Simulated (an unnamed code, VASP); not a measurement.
## One calculation of Ni3Ge, two programs

```xyz
4
Lattice="3.5303 0.0000 0.0000 0.0000 3.5303 0.0000 0.0000 0.0000 3.5303" Properties=species:S:1:pos:R:3 pbc="T T T"
Ni    1.7652    0.0000    1.7652
Ni    0.0000    1.7652    1.7652
Ni    1.7652    1.7652    0.0000
Ge    0.0000    0.0000    0.0000
```

Alike in both runs: task relaxation of cell and atoms; functional r2SCAN; dispersion D4; k mesh 12 × 12 × 12; occupations gaussian, width 0.1 eV; no spin polarisation.

|  | VASP | unnamed code |
| --- | --- | --- |
| version | VASP 6.6.1 | unnamed code |
| potentials or method | VASP PAW PBE potentials, release 64 (Ni, Ge_d) | scalar-relativistic, plane waves, PAW |
| plane-wave cutoff (eV) | 660 | 500 |
| valence electrons in the cell | 44 | 68 |

The unnamed code gave:

```
gap on the k mesh at the Fermi level, each at its own relaxed structure (eV)  : none
relaxed volume (Å³/atom)                                                      : 10.92
relaxed length of the cell vector where the two differ most in proportion (Å) : 3.521
```

**Question.** Estimate VASP's values.

**Answer.** gap on the k mesh at the Fermi level, each at its own relaxed structure (eV): none; relaxed volume (Å³/atom): 10.92; relaxed length of the cell vector where the two differ most in proportion (Å): 3.522.

VASP's potentials were made for PBE, not for r2SCAN. A gap of «none» marks a metal or a gap that the smearing closes. VASP's potentials hold 44 valence electrons a cell and the unnamed code's 68, so a difference there can come from the potentials and not from the codes.

Time and hardware:

|  | VASP | unnamed code |
| --- | --- | --- |
| wall time | not given | 156 s |
| run on | 1 core | 1 thread |
| processor | virtual AMD Turin | Intel Xeon at 2.5 GHz (Skylake/Cascade Lake) |
| launch command | `mpirun -np 1 vasp_std > vasp.out` | `dft run input.yaml --threads 1 --pin off --max-ram 2560MiB --backend cpu --events-out ev --progress --plain --runs-dir out` |

Each run was timed once on a shared host, so it is rough. The unnamed code's time covers its whole relaxation, of 4 steps. The unnamed code was a development build. These times show the scale of the cost.
